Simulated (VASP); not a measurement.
# In4Sb3As (Amm2) in VASP: a series of runs

In4Sb3As is run at these levels: PBE; tasks: single point.

Everything below comes from runs of VASP 6.6.1. Logs are shortened: lines on timing, memory, paths and dates and some standing lists are left out, and cuts for length are marked.

## (1) The cell of the first run

Symmetry: Amm2, No. 38, orthorhombic system. Conventional cell: a = 4.562 Å, b = 9.125 Å, c = 12.883 Å, α = 90.00°, β = 90.00°, γ = 90.00°. Within 3.5 Å of As (site symmetry mm2) lie 4 In at 2.69 to 2.73 Å. Sb (site symmetry m) has 4 In at 2.80 to 2.85 Å within 3.7 Å. Within 3.7 Å of Sb (site symmetry mm2) lie 4 In at 2.80 to 2.83 Å. Within 3.6 Å of In (site symmetry mm2) lie 2 As at 2.73 Å and 2 Sb at 2.85 Å. In (site symmetry m) has 1 As at 2.69 Å and 3 Sb at 2.83 Å within 3.5 Å. In (site symmetry mm2) has 4 Sb at 2.80 Å within 3.7 Å.

## (2) Single point, PBE

INCAR

```
  ALGO = Normal
  EDIFF = 1E-6
  ENCUT = 520
  GGA = PE
  ISIF = 2
  ISMEAR = -1
  LASPH = True
  LCHARG = False
  LREAL = False
  LWAVE = False
  NBANDS = 46
  NELM = 60
  PREC = Accurate
  SIGMA = 0.02
```

KPOINTS

```
k-points
0
Gamma
  6 4 4
```

POSCAR

```
In4Sb3As
1.0
    4.5618067284      0.0000000000      0.0000000000
    0.0000000000      4.5625447532      6.4416763200
    0.0000000000     -4.5625447532      6.4416763200
As Sb In
1 3 4
Direct
    0.0000000000     -0.0005325659     -0.0005325659
    0.5000000000     -0.0006982525      0.5005264521
    0.5000000000      0.5005264521     -0.0006982525
    0.0000000000      0.5011075802      0.5011075802
    0.5000000000      0.8834198944      0.8834198944
    0.0000000000      0.8809525029      0.3604529267
    0.0000000000      0.3604529267      0.8809525029
    0.5000000000      0.3747714621      0.3747714621
```

Potentials or basis: VASP PAW PBE potentials, release 64 (As, Sb, In_d).

On the command line:

```console
> cat potpaw_PBE.64/As/POTCAR potpaw_PBE.64/Sb/POTCAR potpaw_PBE.64/In_d/POTCAR > POTCAR
> mpirun -np 1 vasp_std > vasp.out
```

OUTCAR:

```text
EDIFF = 1E-6
   ENCUT = 520
   GGA = PE
   ISIF = 2
   ISMEAR = -1
   LASPH = True
   LREAL = False
   NELM = 60
   PREC = Accurate

 ion  position               nearest neighbor table
   1  0.000  0.999  0.999-   6 2.69   7 2.69   5 2.73   5 2.73
   2  0.500  0.999  0.501-   8 2.80   6 2.83   6 2.83   5 2.85
   3  0.500  0.501  0.999-   8 2.80   7 2.83   7 2.83   5 2.85
   4  0.000  0.501  0.501-   8 2.80   8 2.80   6 2.83   7 2.83
   5  0.500  0.883  0.883-   1 2.73   1 2.73   3 2.85   2 2.85
   6  0.000  0.881  0.360-   1 2.69   2 2.83   2 2.83   4 2.83
   7  0.000  0.360  0.881-   1 2.69   3 2.83   3 2.83   4 2.83
   8  0.500  0.375  0.375-   2 2.80   3 2.80   4 2.80   4 2.80

  LATTYP: Found a base centered orthorhombic cell.
 ALAT       =     9.1250895064
 B/A-ratio  =     1.4118604131
 C/A-ratio  =     0.4999191214

  Lattice vectors:

 A1 = (   0.0000000000,   4.5625447532,  -6.4416763200)
 A2 = (   0.0000000000,   4.5625447532,   6.4416763200)
 A3 = (   4.5618067284,   0.0000000000,   0.0000000000)

Analysis of symmetry for initial positions (statically):
=====================================================================
 Subroutine PRICEL returns:
 Original cell was already a primitive cell.

 Routine SETGRP: Setting up the symmetry group for a
 base centered orthorhombic supercell.

 Subroutine GETGRP returns: Found  4 space group operations
 (whereof  4 operations were pure point group operations)
 out of a pool of  8 trial point group operations.

The static configuration has the point symmetry C_2v.

Analysis of symmetry for dynamics (positions and initial velocities):
=====================================================================
 Subroutine PRICEL returns:
 Original cell was already a primitive cell.

 Routine SETGRP: Setting up the symmetry group for a
 base centered orthorhombic supercell.

 Subroutine GETGRP returns: Found  4 space group operations
 (whereof  4 operations were pure point group operations)
 out of a pool of  8 trial point group operations.

The dynamic configuration has the point symmetry C_2v.

 Subroutine INISYM returns: Found  4 space group operations
 (whereof  4 operations are pure point group operations),
 and found     1 'primitive' translations

----------------------------------------------------------------------------------------

                                     Primitive cell

  volume of cell :     268.1470

  direct lattice vectors                    reciprocal lattice vectors
     4.561806728  0.000000000  0.000000000     0.219211391  0.000000000  0.000000000
     0.000000000  4.562544753  6.441676320     0.000000000  0.109587966  0.077619547
     0.000000000 -4.562544753  6.441676320     0.000000000 -0.109587966  0.077619547

  length of vectors
     4.561806728  7.893795566  7.893795566     0.219211391  0.134291908  0.134291908

  position of ions in fractional coordinates (direct lattice)
     0.000000000  0.999467434  0.999467434
     0.500000000  0.999301747  0.500526452
     0.500000000  0.500526452  0.999301747
     0.000000000  0.501107580  0.501107580
     0.500000000  0.883419894  0.883419894
     0.000000000  0.880952503  0.360452927
     0.000000000  0.360452927  0.880952503
     0.500000000  0.374771462  0.374771462

  ion indices of the primitive-cell ions
   primitive index   ion index
                 1           1
                 2           2
                 3           3
                 4           4
                 5           5
                 6           6
                 7           7
                 8           8

----------------------------------------------------------------------------------------

 KPOINTS: k-points

Automatic generation of k-mesh.
 Grid dimensions read from file:
 generate k-points for:    6    4    4

 Generating k-lattice:

  Cartesian coordinates                     Fractional coordinates (reciprocal lattice)
     0.036535232  0.000000000  0.000000000     0.166666667  0.000000000  0.000000000
     0.000000000  0.027396992  0.019404887     0.000000000  0.250000000  0.000000000
     0.000000000 -0.027396992  0.019404887     0.000000000  0.000000000  0.250000000

  Length of vectors
     0.036535232  0.033572977  0.033572977

  Shift w.r.t. Gamma in fractional coordinates (k-lattice)
     0.000000000  0.000000000  0.000000000

 Subroutine IBZKPT returns following result:
 ===========================================

 Found     28 irreducible k-points:

 Following reciprocal coordinates:
            Coordinates               Weight
  0.000000  0.000000  0.000000      1.000000
  0.166667  0.000000  0.000000      2.000000
  0.333333  0.000000  0.000000      2.000000
  0.500000  0.000000  0.000000      1.000000
  0.000000  0.250000  0.000000      4.000000
  0.166667  0.250000  0.000000      8.000000
[... 16 lines left out ...]
  0.333333 -0.250000  0.250000      4.000000
  0.500000 -0.250000  0.250000      2.000000
 [... further k-points ...]
   k-points           NKPTS =     28   k-points in BZ     NKDIM =     28   number of bands    NBANDS=     46
   number of dos      NEDOS =    301   number of ions     NIONS =      8
   total plane-waves  NPLWV = 129600
   dimension x,y,z NGX =    36 NGY =   60 NGZ =   60
   dimension x,y,z NGXF=    72 NGYF=  120 NGZF=  120
   ions per type =               1   3   4
   NGX,Y,Z   is equivalent  to a cutoff of  13.12, 12.64, 12.64 a.u.
   NGXF,Y,Z  is equivalent  to a cutoff of  26.24, 25.27, 25.27 a.u.
 SYSTEM =  unknown system
   PREC   = accura    normal or accurate (medium, high low for compatibility)
   ISTART =      0    job   : 0-new  1-cont  2-samecut
   ICHARG =      2    charge: 1-file 2-atom 10-const
   ISPIN  =      1    spin polarized calculation?
   LNONCOLLINEAR =      F non collinear calculations
   LSORBIT =      F    spin-orbit coupling
   LASPH  =      T    aspherical Exc in radial PAW
   ENCUT  =  520.0 eV  38.22 Ry    6.18 a.u.   8.48 14.68 14.68*2*pi/ulx,y,z
   NELM   =     60;   NELMIN=  2; NELMDL= -5     # of ELM steps
   EDIFF  = 0.1E-05   stopping-criterion for ELM
   LREAL  =      F    real-space projection
   EDIFFG = 0.1E-04   stopping-criterion for IOM
   NSW    =      0    number of steps for IOM
   IBRION =     -1    ionic relax: 0-MD 1-quasi-New 2-CG
   NFREE  =      0    steps in history (QN), initial steepest desc. (CG)
   ISIF   =      2    stress and relaxation
   ISYM   =      2    0-nonsym 1-usesym 2-fastsym
   POTIM  = 0.5000    time-step for ionic-motion
   TEBEG  =    0.0;   TEEND  =   0.0 temperature during run
   PSTRESS=    0.0 pullay stress
   NELECT =      72.0000    total number of electrons
   NUPDOWN=      -1.0000    fix difference up-down
   EMIN   =  10.00;   EMAX   =-10.00  energy-range for DOS
   EFERMI =   0.00;   METHOD = LEGACY
   ISMEAR =    -1;   SIGMA  =   0.02  broadening in eV -4-tet -1-fermi 0-gaus
   EFERMI_NEDOS =   21; number of points for ismear=-14 and -15
   IALGO  =     38    algorithm
   IMIX   =      4    mixing-type and parameters
     AMIX     =   0.40;   BMIX     =  1.00
     AMIX_MAG =   1.60;   BMIX_MAG =  1.00
  volume/ion in A,a.u.               =      33.52       226.19
  Fermi-wavevector in a.u.,A,eV,Ry     =   1.056156  1.995845 15.176826  1.115465
  Thomas-Fermi vector in A             =   2.191381
   LORBIT       =      0    0 simple, 1 ext, 2 COOP (PROOUT), +10 PAW based schemes
   GGA     = PE    functional components
   LHFCALC =     F    Hartree Fock is set to
   AEXX    =    0.0000 exact exchange contribution
   IVDW    =     0    specifies the selected vdW correction
   LEPSILON=     F    determine dielectric tensor
   LRPA    =     F    only Hartree local field effects (RPA)
 non-spin polarized calculation
  energy-cutoff  :      520.00
  volume of cell :      268.15
 maximum number of plane-waves:      7249
 NGX is ok and might be reduce to    36
   NGX = 17   NGY = 29   NGZ = 29

 number of electron      72.0000024 magnetization

 Free energy of the ion-electron system (eV)
  ---------------------------------------------------
  ext. energy  EPLUGINS =         0.00000000
  ---------------------------------------------------
  free energy    TOTEN  =       -28.38013942 eV

  energy without entropy =      -28.37949951  energy(sigma->0) =      -28.37981947

 E-fermi :   4.6993     XC(G=0):  -8.6324

 val. band max:        4.6827829660   @ k =   0.0000   0.0000   0.0000
 cond. band min:       4.7096996905   @ k =   0.0000   0.0000   0.0000
 fundamental gap:      0.0269167245
 Fermi energy:         4.6993033591

 k-point     1 :       0.0000    0.0000    0.0000
  band No.  band energies     occupation
      1     -10.0212      2.00000
      2      -9.9801      2.00000
      3      -9.9416      2.00000
      4      -9.9096      2.00000
      5      -9.8996      2.00000
      6      -9.8887      2.00000
[... 38 lines left out ...]
     45       8.5597      0.00000
     46       8.5780      0.00000

 k-point     2 :       0.1667    0.0000    0.0000
  band No.  band energies     occupation
      1     -10.0200      2.00000
      2      -9.9799      2.00000
      3      -9.9491      2.00000
      4      -9.9051      2.00000
      5      -9.8961      2.00000
      6      -9.8907      2.00000
[... 38 lines left out ...]
     45       8.3381      0.00000
     46       8.5298      0.00000

 k-point     3 :       0.3333    0.0000    0.0000
  band No.  band energies     occupation
      1     -10.0238      2.00000
      2      -9.9797      2.00000
      3      -9.9537      2.00000
      4      -9.8982      2.00000
      5      -9.8940      2.00000
      6      -9.8890      2.00000
[... 1018 lines left out ...]
     45       9.1943      0.00000
     46       9.3921      0.00000

 k-point    24 :       0.5000   -0.2500    0.2500
  band No.  band energies     occupation
      1     -10.0302      2.00000
      2      -9.9840      2.00000
      3      -9.9512      2.00000
      4      -9.8998      2.00000
      5      -9.8994      2.00000
      6      -9.8845      2.00000
[... 38 lines left out ...]
     45       9.4440      0.00000
     46       9.7801      0.00000

 [... further k-points ...]

------------------------ aborting loop because EDIFF is reached ----------------------------------------

  FORCE on cell =-STRESS in cart. coord.  units (eV):
  Direction    XX          YY          ZZ          XY          YZ          ZX
  --------------------------------------------------------------------------------------
  -------------------------------------------------------------------------------------
  Total        2.5603966      2.5716661      2.5380756      0.0000000      0.0000000      0.0000000
  in kB       15.2983610     15.3656966     15.1649935      0.0000000      0.0000000      0.0000000
  external PRESSURE =      15.2763504 kB  Pullay stress =       0.0000000 kB

 VOLUME and BASIS-vectors are now :
 -----------------------------------------------------------------------------
  energy-cutoff  :      520.00
  volume of cell :      268.15
      direct lattice vectors                 reciprocal lattice vectors
     4.561806728  0.000000000  0.000000000     0.219211391  0.000000000  0.000000000
     0.000000000  4.562544753  6.441676320     0.000000000  0.109587966  0.077619547
     0.000000000 -4.562544753  6.441676320     0.000000000 -0.109587966  0.077619547

 POSITION                                       TOTAL-FORCE (eV/Angst)
 -----------------------------------------------------------------------------------
      0.00000      0.00000     12.87649         0.000000      0.000000     -0.019463
      2.28090      2.27568      9.66141         0.000000     -0.021464     -0.000047
      2.28090     -2.27568      9.66141         0.000000      0.021464     -0.000047
      0.00000      0.00000      6.45595         0.000000      0.000000      0.018544
      2.28090      0.00000     11.38141         0.000000      0.000000     -0.005733
      0.00000      2.37480      7.99673         0.000000     -0.005174      0.003248
      0.00000     -2.37480      7.99673         0.000000      0.005174      0.003248
      2.28090      0.00000      4.82831         0.000000      0.000000      0.000250
 -----------------------------------------------------------------------------------
    total drift:                                0.000000      0.000000      0.000140

  FREE ENERGIE OF THE ION-ELECTRON SYSTEM (eV)
  ---------------------------------------------------
  free  energy   TOTEN  =       -28.3801394208 eV

  energy  without entropy=      -28.3794995096  energy(sigma->0) =      -28.37981947
```

Run time: 4.3 min. Hardware: 1 thread of Intel Xeon Platinum 8488C (Sapphire Rapids), shared host; peak memory 0.53 GiB.

Results:

```
Free energy            : -28.3801 eV
Pressure               : 1.5 GPa
Largest force          : 0.021 eV/Å
Band gap on the k mesh : 0.03 eV
```

Forces on the atoms (eV/Å):
```
As   0.000  0.000 -0.019
Sb   0.000 -0.021  0.000
Sb   0.000  0.021  0.000
Sb   0.000  0.000  0.019
In   0.000  0.000 -0.006
In   0.000 -0.005  0.003
In   0.000  0.005  0.003
In   0.000  0.000  0.000
```

Caveat: semilocal functionals underestimate gaps, and a narrow one can read as zero; spin-orbit coupling is left out, which moves the levels of the heavy elements. A k mesh can miss the band edges.

## (3) Single point, PBE

This run uses another cell than the first one, of 34.76 Å³/atom.

INCAR

```
PREC = Accurate
ENCUT = 520
EDIFF = 1E-6
ISMEAR = -1
SIGMA = 0.02
LREAL = F
LASPH = T
NELM = 80
ALGO = Normal
ISIF = 2
LWAVE = F
LCHARG = F
GGA = PE
NBANDS = 46
```

KPOINTS

```
Automatic mesh
0
Gamma
  6 4 4
```

POSCAR

```
In4Sb3As
1.0
    4.6192373356      0.0000000000      0.0000000000
    0.0000000000      4.6183278449      6.5179223117
    0.0000000000     -4.6183278449      6.5179223117
As Sb In
1 3 4
Direct
    0.0000000000     -0.0004417971     -0.0004417971
    0.5000000000     -0.0005509418      0.5003380032
    0.5000000000      0.5003380032     -0.0005509418
    0.0000000000      0.5010197191      0.5010197191
    0.5000000000      0.8832536520      0.8832536520
    0.0000000000      0.8808471686      0.3607251138
    0.0000000000      0.3607251138      0.8808471686
    0.5000000000      0.3748090822      0.3748090822
```

Potentials or basis: VASP PAW PBE potentials, release 64 (As, Sb, In_d).

On the command line:

```console
> cat potpaw_PBE.64/As/POTCAR potpaw_PBE.64/Sb/POTCAR potpaw_PBE.64/In_d/POTCAR > POTCAR
> mpirun -np 1 vasp_std > vasp.out
```

It took 4.4 min on 1 thread of Intel Xeon Platinum 8488C (Sapphire Rapids), shared host; peak memory 0.54 GiB.

The run converged. Its results:

- Free energy: -28.4268 eV
- Pressure: 0.0 GPa
- Largest force: 0.006 eV/Å
- Band gap on the k mesh: 0.02 eV

Forces on the atoms (eV/Å):
```
As   0.000  0.000 -0.001
Sb   0.000  0.001  0.001
Sb   0.000 -0.001  0.001
Sb   0.000  0.000 -0.001
In   0.000  0.000 -0.006
In   0.000 -0.004  0.003
In   0.000  0.004  0.003
In   0.000  0.000  0.000
```

Levels at points of the mesh, in eV from the valence-band top:
```
           k point  band 33  band 34  band 35  band 36  band 37  band 38  band 39  band 40
(0.00, 0.00, 0.00)    -0.84    -0.78    -0.04     0.00     0.02     0.47     0.63     1.43
(0.50, 0.00, 0.00)    -2.51    -2.41    -1.17    -0.84     1.75     2.11     3.26     3.33
(0.00, 0.50, 0.00)    -0.77    -0.66    -0.39    -0.38     0.40     1.03     1.72     1.91
(0.50, 0.50, 0.00)    -1.83    -1.64    -1.49    -1.44     1.61     1.71     1.92     1.92
(0.00, 0.50, 0.50)    -1.18    -1.17    -0.98    -0.83     1.42     1.70     1.80     2.13
(0.50, 0.50, 0.50)    -1.10    -0.93    -0.90    -0.78     0.26     0.59     1.39     1.44
```

Caveat: semilocal functionals underestimate gaps, and a narrow one can read as zero; spin-orbit coupling is left out, which moves the levels of the heavy elements. A k mesh can miss the band edges.
